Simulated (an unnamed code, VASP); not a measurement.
# Two plane-wave programs on PtS2

The input INCAR:

```
SYSTEM = PtS2
PREC = Accurate
ENCUT = 520
EDIFF = 1E-7
ISMEAR = -1
SIGMA = 0.05
LREAL = .FALSE.
LASPH = .TRUE.
NELM = 150
ALGO = Normal
ISIF = 2
LWAVE = .FALSE.
LCHARG = .FALSE.
LMAXMIX = 4
LDAU = .TRUE.
LDAUTYPE = 2
LDAUL = 2 -1
LDAUU = 4 0
LDAUJ = 0 0
LDAUPRINT = 1
GGA = PE
NBANDS = 18
```

File KPOINTS:

```
Automatic mesh
0
G
  9 9 5
  0 0 0
```

Contents of POSCAR:

```
PtS2
1.0
    3.5432000000      0.0000000000      0.0000000000
   -1.7716000000      3.0685012107      0.0000000000
    0.0000000000      0.0000000000      5.0388000000
Pt S
1 2
Direct
    0.0000000000      0.0000000000      0.0000000000
    0.6666666667      0.3333333333      0.7730000000
    0.3333333333      0.6666666667      0.2270000000
```

input.yaml

```yaml
crystal:
  lattice:
    - [3.5432, 0.0, 0.0]
    - [-1.7716, 3.0685012107, 0.0]
    - [0.0, 0.0, 5.0388]
  atoms:
    - { symbol: Pt, position: [0.0, 0.0, 0.0] }
    - { symbol: S, position: [0.6666666667, 0.3333333333, 0.773] }
    - { symbol: S, position: [0.3333333333, 0.6666666667, 0.227] }
hamiltonian:
  xc: pbe
  pseudopotentials: { kind: paw }
  hubbard: { sites: [{ species: Pt, l: d, u_eff: 4.0 }] }
kpoints:
  mp_grid: { grid: [9, 9, 5] }
  band_path:
    path:
      - [[0.0, 0.0, 0.0], [0.5, 0.0, 0.0], [0.3333333333, 0.3333333333, 0.0], [0.0, 0.0, 0.0], [0.0, 0.0, 0.5], [0.5, 0.0, 0.5], [0.3333333333, 0.3333333333, 0.5], [0.0, 0.0, 0.5]]
      - [[0.5, 0.0, 0.5], [0.5, 0.0, 0.0]]
      - [[0.3333333333, 0.3333333333, 0.0], [0.3333333333, 0.3333333333, 0.5]]
    npoints: 14
scf:
  occupations: { method: fermi_dirac, width: 0.05 }
  n_extra_bands: 7
output:
  forces: true
  stress: true
  eigenvalues: true
  fatbands: true
```

Alike in both runs: functional PBE; k mesh 9 × 9 × 5; occupations fermi-dirac, width 0.05 eV; no spin polarisation; Hubbard terms Pt d U = 4.0 eV.

```csv
,VASP,unnamed code
version,VASP 6.6.1,unnamed code
potentials or method,"VASP PAW PBE potentials, release 64 (Pt, S)",unnamed-code PAW
plane-wave cutoff (eV),520,420
valence electrons in the cell,22,30
task,single point,band structure
```

The unnamed code gave:

| Item | Value |
| --- | --- |
| gap on the k mesh at the Fermi level (eV) | 0.95 |
| least direct gap on the mesh (eV) | 1.05 |
| pressure (GPa) | 12.1 |
| traceless stress, the component that is largest in VASP (GPa) | -1.11 |
| rms of the force components (eV/Å) | 0.641 |

Estimate VASP's values.

gap on the k mesh at the Fermi level (eV): 0.93; least direct gap on the mesh (eV): 1.05; pressure (GPa): 7.8; traceless stress, the component that is largest in VASP (GPa): 0.61; rms of the force components (eV/Å): 0.453.

The programs project onto different local orbitals, so the same U acts differently, and such runs can settle in different states. Atom by atom the forces differ by 0.188 eV/Å (rms over components). VASP's potentials hold 22 valence electrons a cell and the unnamed code's 30, so a difference there can come from the potentials and not from the codes.

Spin-orbit coupling is off throughout.

Run times:

|  | VASP | unnamed code |
| --- | --- | --- |
| wall time | not given | 6 s |
| run on | 1 core | 2 threads |
| processor | Intel Xeon 6975P-C (Granite Rapids) | Arm Neoverse V1 |
| launch command | `mpirun -np 1 vasp_std > vasp.out` | `dft run input.yaml --threads 2 --pin off --max-ram 5632MiB --backend cpu --events-out ev --progress --plain --runs-dir out` |

Each time is that of a single run on a host shared with other jobs, which can slow it. A time includes anything else that the run computed. The unnamed code was a development build. These times show the scale of the cost.
